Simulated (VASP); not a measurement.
# Al16O22F (a cell with a defect) in VASP: a series of runs, part 2 of 2

VASP 6.6.1. Earlier steps stand in the parts before.

## (3) Single point, PBE

INCAR

```
SYSTEM = Al16O22F
PREC = Accurate
ENCUT = 520
EDIFF = 1E-7
ISMEAR = -1
SIGMA = 0.02
LREAL = Auto
LASPH = .True.
NELM = 80
ALGO = Normal
ISIF = 2
LWAVE = .False.
LCHARG = .False.
GGA = PE
NELECT = 188.0
NBANDS = 118
```

KPOINTS

```
regular mesh
0
Gamma
  2 2 2
  0 0 0
```

POSCAR

```
Al16O22F
1.0
   -4.7540000000     -2.7447230000      4.3300000000
    4.7540000000     -2.7447230000      4.3300000000
    0.0000000000      5.4894460000      4.3300000000
Al O F
16 22 1
Direct
    0.3560306785      0.3551337496      0.3434919230
    0.1555185841      0.1394367583      0.1454137107
    0.6394721426      0.6440514442      0.6390309167
    0.8512425191      0.8437351569      0.8532234787
    0.8547233370      0.8499187514      0.3526128769
    0.6463993033      0.6497053614      0.1510673907
    0.1551300780      0.1819258290      0.6328912062
    0.3570403890      0.3501884748      0.8563057782
    0.8472577294      0.3414754408      0.8556007789
    0.6510929033      0.1462855831      0.6439272873
    0.1559794943      0.6577943870      0.1487311996
    0.3677666523      0.8349300937      0.4127577575
    0.3556335801      0.8438754816      0.8382782362
    0.1275043177      0.6414982176      0.6581358020
    0.6479608961      0.1423348969      0.1507390800
    0.8557839876      0.3509833986      0.3454718747
    0.5949588175      0.3956371936      0.7480774300
    0.7550393291      0.5921628041      0.3971223472
    0.4058008459      0.5989992052      0.2557031822
    0.2560460985      0.4128727708      0.5911208536
    0.5981949297      0.2490241261      0.4005181267
    0.2569248184      0.0972054242      0.4015817666
    0.9033390061      0.2463082951      0.5890125141
    0.9064092981      0.0953853183      0.2467423352
    0.7561538580      0.9035960119      0.5958212618
    0.0986233667      0.7511797402      0.3993248377
    0.1012184017      0.4031483554      0.2498909796
    0.2655846254      0.5853902628      0.9162682989
    0.9023125961      0.7464417505      0.0991036211
    0.8871146505      0.5731943729      0.7380221544
    0.7477948257      0.4009896090      0.0965035561
    0.0995402158      0.2606657942      0.9024445673
    0.5964760196      0.9018355064      0.2527388204
    0.7520790639      0.0929322402      0.9049157167
    0.4072736915      0.2463487862      0.0970980765
    0.4095147230      0.0988058462      0.7467930567
    0.2455257554      0.9035629872      0.0771010956
    0.6004042818      0.7489743280      0.9041403278
    0.0970478534      0.9685411222      0.7439749967
```

Potentials or basis: VASP PAW PBE potentials, release 64 (Al, O, F).

On the command line:

```
cat potpaw_PBE.64/Al/POTCAR potpaw_PBE.64/O/POTCAR potpaw_PBE.64/F/POTCAR > POTCAR
mpirun -np 1 vasp_std > vasp.out
```

OUTCAR:

```text
SYSTEM = Al16O22F
   PREC = Accurate
   ENCUT = 520
   EDIFF = 1E-7
   ISMEAR = -1
   LREAL = Auto
   LASPH = .True.
   NELM = 80
   ISIF = 2
   GGA = PE
   NELECT = 188.0

 ion  position               nearest neighbor table
   1  0.356  0.355  0.343-  19 1.82  21 1.86  20 1.88  35 1.93  27 1.94  22 1.98   7 2.64   2 2.66
                            15 2.76  11 2.77   6 3.16  10 3.25  14 3.32
   2  0.156  0.139  0.145-  37 1.81  24 1.87  32 1.89  35 1.96  22 1.97  27 2.03   1 2.66   8 2.77
                            16 2.82  12 3.09   5 3.22   9 3.24  13 3.26
   3  0.639  0.644  0.639-  18 1.87  17 1.88  30 1.93  38 2.04  25 2.04  13 2.70   4 2.71  12 2.77
                             5 2.79   9 2.87   8 3.18  16 3.22
   4  0.851  0.844  0.853-  29 1.85  34 1.88  38 1.92  25 1.97  39 2.06  30 2.10  14 2.66   3 2.71
                             6 2.77  10 2.82  11 3.22  15 3.24
   5  0.855  0.850  0.353-  26 1.83  25 1.84  24 1.87  29 1.96  18 1.98  33 1.98   6 2.64  11 2.77
                            15 2.77   3 2.79  14 3.17  10 3.20   2 3.22
   6  0.646  0.650  0.151-  19 1.83  38 1.85  31 1.88  18 1.94  33 1.95  29 1.96   5 2.64   4 2.77
                            16 2.79  12 2.87   1 3.16  13 3.25   9 3.27
   7  0.155  0.182  0.633-  39 1.69  20 1.81  23 1.83  22 1.84  32 2.00  36 2.03   8 2.58   1 2.64
                             9 2.77  13 2.98  16 3.12  12 3.18  14 3.22
   8  0.357  0.350  0.856-  28 1.79  17 1.82  35 1.83  32 1.95  36 1.97  20 2.04   7 2.58   2 2.77
[... 1160 lines left out ...]
 [bands above 106 left out]

------------------------ aborting loop because EDIFF is reached ----------------------------------------

  FORCE on cell =-STRESS in cart. coord.  units (eV):
  Direction    XX          YY          ZZ          XY          YZ          ZX
  --------------------------------------------------------------------------------------
  -------------------------------------------------------------------------------------
  Total       39.3599049     43.9814327     41.4030118     -1.5145475     -6.4783487      2.9946272
  in kB      186.0234856    207.8658328    195.6796538     -7.1580817    -30.6180873     14.1532604
  external PRESSURE =     196.5229907 kB  Pullay stress =       0.0000000 kB

 VOLUME and BASIS-vectors are now :
 -----------------------------------------------------------------------------
  energy-cutoff  :      520.00
  volume of cell :      339.00
      direct lattice vectors                 reciprocal lattice vectors
    -4.754000000 -2.744723000  4.330000000    -0.105174590 -0.060722582  0.076982294
     4.754000000 -2.744723000  4.330000000     0.105174590 -0.060722582  0.076982294
     0.000000000  5.489446000  4.330000000     0.000000000  0.121445163  0.076982294

 POSITION                                       TOTAL-FORCE (eV/Angst)
 -----------------------------------------------------------------------------------
     -0.00426     -0.06637      4.56666        -0.067034     -0.037828     -0.027914
     -0.07645     -0.01133      1.90680        -0.084548      0.017650     -0.033823
      0.02177     -0.01499      8.32466         0.013413     -0.087431     -0.092232
     -0.03569      0.03148     11.03371         0.066205     -0.129536     -0.267640
     -0.02284     -2.74312      8.90791        -0.019867     -0.073557     -0.054195
      0.01572     -2.72817      6.26625         0.043991     -0.063390     -0.055959
[... 31 lines left out ...]
      0.70630      1.25956      9.75774         0.104764     -0.037955     -0.073082
      4.14308      1.15926      7.83541         1.394804      1.186215     -0.119986
 -----------------------------------------------------------------------------------
    total drift:                               -0.029694      0.015913     -0.006099

  FREE ENERGIE OF THE ION-ELECTRON SYSTEM (eV)
  ---------------------------------------------------
  free  energy   TOTEN  =      -268.0349167030 eV

  energy  without entropy=     -268.0349167020  energy(sigma->0) =     -268.03491670
```

Wall time 13 min (1 thread of Intel Xeon (Emerald Rapids), shared host); peak memory 0.5 GiB.

Results:

| Quantity | Value |
| --- | --- |
| Free energy | -268.0349 eV |
| Largest force | 1.835 eV/Å |

Forces on the atoms (eV/Å):
```
Al  -0.067 -0.038 -0.028
Al  -0.085  0.018 -0.034
Al   0.013 -0.087 -0.092
Al   0.066 -0.130 -0.268
Al  -0.020 -0.074 -0.054
Al   0.044 -0.063 -0.056
Al  -0.036 -0.067  0.025
Al  -0.038  0.088  0.017
Al   0.022 -0.122  0.101
Al   0.040  0.010  0.017
Al  -0.064  0.013  0.059
Al  -0.150  0.289  0.198
Al   0.027  0.041 -0.486
Al  -0.416 -0.418  0.006
Al  -0.061 -0.035 -0.026
Al  -0.031 -0.062  0.003
O   -0.077  0.013  0.026
O   -0.145 -0.190  0.105
O   -0.061  0.057  0.086
O   -0.126 -0.039  0.005
O   -0.041  0.007  0.009
O   -0.086  0.149 -0.042
O    0.223 -0.098  0.215
O   -0.017 -0.010  0.006
O   -0.224 -0.085  0.388
O   -0.011 -0.145 -0.242
O   -0.088  0.038  0.019
O   -0.245  0.302  0.085
O   -0.029 -0.379 -0.162
O    0.290 -0.013  0.572
O    0.006 -0.023 -0.026
O    0.119 -0.011  0.164
O   -0.070  0.003  0.080
O   -0.078 -0.065 -0.027
O   -0.132  0.046 -0.037
O    0.032  0.009 -0.310
O    0.015 -0.080 -0.104
O    0.105 -0.038 -0.073
F    1.395  1.186 -0.120
```

Levels at points of the mesh, in eV from the Fermi level:
| k point | band 92 | band 93 | band 94 | band 95 | band 96 | band 97 |
| --- | --- | --- | --- | --- | --- | --- |
| (0.00, 0.00, 0.00) | -5.89 | -4.52 | -0.45 | 0.38 | 1.40 | 1.47 |
| (0.50, 0.00, 0.00) | -6.00 | -4.25 | -0.77 | 1.02 | 1.43 | 1.57 |
| (0.00, 0.50, 0.00) | -5.98 | -4.24 | -0.39 | 0.72 | 0.82 | 1.50 |
| (0.00, 0.00, 0.50) | -5.94 | -4.14 | -0.49 | 0.68 | 0.91 | 1.42 |
| (0.50, 0.50, 0.00) | -5.92 | -4.19 | -0.65 | 0.92 | 1.33 | 1.46 |
| (0.50, 0.00, 0.50) | -6.01 | -4.15 | -0.61 | 0.91 | 1.15 | 1.53 |
| (0.00, 0.50, 0.50) | -5.91 | -4.11 | -0.47 | 0.86 | 1.09 | 1.12 |
| (0.50, 0.50, 0.50) | -5.93 | -4.14 | -0.57 | 0.86 | 1.24 | 1.39 |

Caveat: the k points lie up to 0.45 Å⁻¹ apart; the cell carries a net charge on a neutralising background, which shifts energy and pressure; the cell is charged against a uniform background, so pressure and absolute levels hang on convention.
